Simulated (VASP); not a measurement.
Write the native input for VASP 6.6.1 that does the following.

```yaml
Task: single point
Functional: PBE
Potentials_or_basis: VASP PAW PBE potentials, release 64 (Nd)
Cutoff: 520 eV
k_mesh: 1 × 1 × 1
Occupations: fermi-dirac, width 0.1 eV
Spin: no spin polarisation
Dipole_correction: no
Further_INCAR_settings: ALGO = Normal; EDIFF = 1e-06; NBANDS = 13
```

The structure of Nd lies in POSCAR:

```
Nd
1.0
    8.6200000000      0.0000000000      0.0000000000
    0.0000000000      9.1370000000      0.0000000000
    0.0000000000      0.0000000000      8.1890000000
Nd
1
Direct
    0.5100000000      0.5200000000      0.4900000000
```

These files were run (other wordings do the same):

INCAR

```
SYSTEM = Nd
  PREC = Accurate
  ENCUT = 520
  EDIFF = 1E-6
  ISMEAR = -1
  SIGMA = 0.1
  LREAL = .False.
  LASPH = .True.
  NELM = 200
  ALGO = Normal
  ISIF = 2
  LWAVE = .False.
  LCHARG = .False.
  GGA = PE
  NBANDS = 13
  GGA_COMPAT = .False.
  LMAXMIX = 6
```

KPOINTS

```
Automatic mesh
0
Gamma
  1 1 1
  0 0 0
```

Potentials or basis: VASP PAW PBE potentials, release 64 (Nd).

The run is started by

```bash
$ cat potpaw_PBE.64/Nd/POTCAR > POTCAR
$ mpirun -np 1 vasp_gam > vasp.out
```

Results of the run:

```
Gap between the frontier levels : zero (filled and empty bands touch)
```

Caveat: spin-orbit coupling is left out, which moves the levels of the heavy elements; semilocal functionals describe open f shells poorly, which spoils levels, moments and volumes.

Run time: 2.7 min on 1 thread of AMD EPYC 7R13 Processor (Zen 3) (shared host), peak memory 0.56 GiB.
